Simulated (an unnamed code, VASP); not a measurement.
**Two plane-wave programs on TiSn3O8**

```xyz
12
Lattice="4.0821 0.0000 0.0000 0.0000 4.0821 0.0000 0.0000 0.0000 10.2608" Properties=species:S:1:pos:R:3 pbc="T T T"
Ti    2.0411    2.0411    0.0000
Sn    0.0000    2.0411    2.5652
Sn    2.0411    0.0000    7.6956
Sn    0.0000    0.0000    5.1304
O     0.0000    2.0411    4.6851
O     2.0411    0.0000    9.8155
O     0.0000    0.0000    7.2503
O     2.0411    2.0411    2.1199
O     0.0000    0.0000    3.0105
O     2.0411    2.0411    8.1410
O     0.0000    2.0411    0.4453
O     2.0411    0.0000    5.5757
```

Alike in both runs: task single point; functional PBE; k mesh 4 × 4 × 2; occupations gaussian, width 0.1 eV; collinear spin.

|  | VASP | unnamed code |
| --- | --- | --- |
| version | VASP 6.6.1 | unnamed code |
| potentials or method | VASP PAW PBE potentials, release 64 (Ti_sv, Sn_d, O) | scalar-relativistic, plane waves, PAW |
| plane-wave cutoff (eV) | 520 | 420 |
| valence electrons in the cell | 102 | 102 |

|  | VASP | unnamed code | unnamed code less VASP |
| --- | --- | --- | --- |
| gap on the k mesh at the Fermi level (eV) | 1.80 | 1.81 | +0.012 |
| least direct gap on the mesh (eV) | 2.09 | 2.10 | +0.011 |
| pressure (GPa) | -7.6 | -8.1 | -0.46 |
| traceless stress, the component that is largest in VASP (GPa) | -0.43 | -0.52 | -0.091 |
| rms of the force components (eV/Å) | 0.403 | 0.408 | +0.0046 |
| net moment per atom (μB) | 0.00 | 0.00 | 0.000 |

Atom by atom the forces differ by 0.010 eV/Å (rms over components). The unnamed code's warnings: seeded moment not kept.

Run times:

|  | VASP | unnamed code |
| --- | --- | --- |
| wall time | not given | 18 s |
| run on | 1 core | 4 threads |
| processor | AMD EPYC 7R43 (Zen 3) | Intel Xeon at 2.7 GHz |
| launch command | `mpirun -np 1 vasp_std > vasp.out` | `dft run input.yaml --threads 4 --pin off --max-ram 8192MiB --backend cpu --events-out ev --progress --plain --runs-dir out` |

Each run was timed once on a host shared with other jobs, which can slow it. A time includes anything else that the run computed. The unnamed code was a development build.
